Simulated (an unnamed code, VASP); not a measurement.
## SiO2: VASP beside the unnamed code

```
Si O
1.0
     4.21806    0.00000    0.00000
     0.00000    4.21806    0.00000
     0.00000    0.00000    2.25202
Si O
2 4
Direct
  0.50000 0.50000 0.50000
  0.00000 0.00000 0.00000
  0.69443 0.69443 0.00000
  0.19443 0.80557 0.50000
  0.30557 0.30557 0.00000
  0.80557 0.19443 0.50000
```

Alike in both runs: task single point; functional LDA; k mesh 6 × 6 × 10; occupations gaussian, width 0.05 eV; no spin polarisation.

|  | VASP | unnamed code |
| --- | --- | --- |
| version | VASP 6.6.1 | unnamed code |
| potentials or method | VASP PAW LDA potentials, release 64 (Si, O), cutoff 520 eV | scalar-relativistic, plane waves, PAW |
| valence electrons in the cell | 32 | 32 |

The unnamed code gave:

| Property | Result |
| --- | --- |
| gap on the k mesh at the Fermi level (eV) | 7.87 |
| least direct gap on the mesh (eV) | 7.87 |
| rms of the force components (eV/Å) | 0.449 |

Q: Which values does VASP return?

A: gap on the k mesh at the Fermi level (eV): 7.83; least direct gap on the mesh (eV): 7.83; rms of the force components (eV/Å): 0.517.

LDA's correlation is that of Perdew and Zunger in VASP and of Perdew and Wang (1992) in the unnamed code. Atom by atom the forces differ by 0.068 eV/Å (rms over components).

How long it took:

|  | VASP | unnamed code |
| --- | --- | --- |
| wall time | not given | 4.2 s |
| run on | 1 core | 2 threads |
| processor | Intel Xeon Platinum 8375C (Ice Lake) | Arm Neoverse N1 |
| launch command | `mpirun -np 1 vasp_std > vasp.out` | `dft run input.yaml --threads 2 --pin off --max-ram 4096MiB --backend cpu --events-out ev --progress --plain --runs-dir out` |

Each time is that of a single run on a shared host, so it is rough. A run may also have computed things that aren't shown. The unnamed code was a development build.
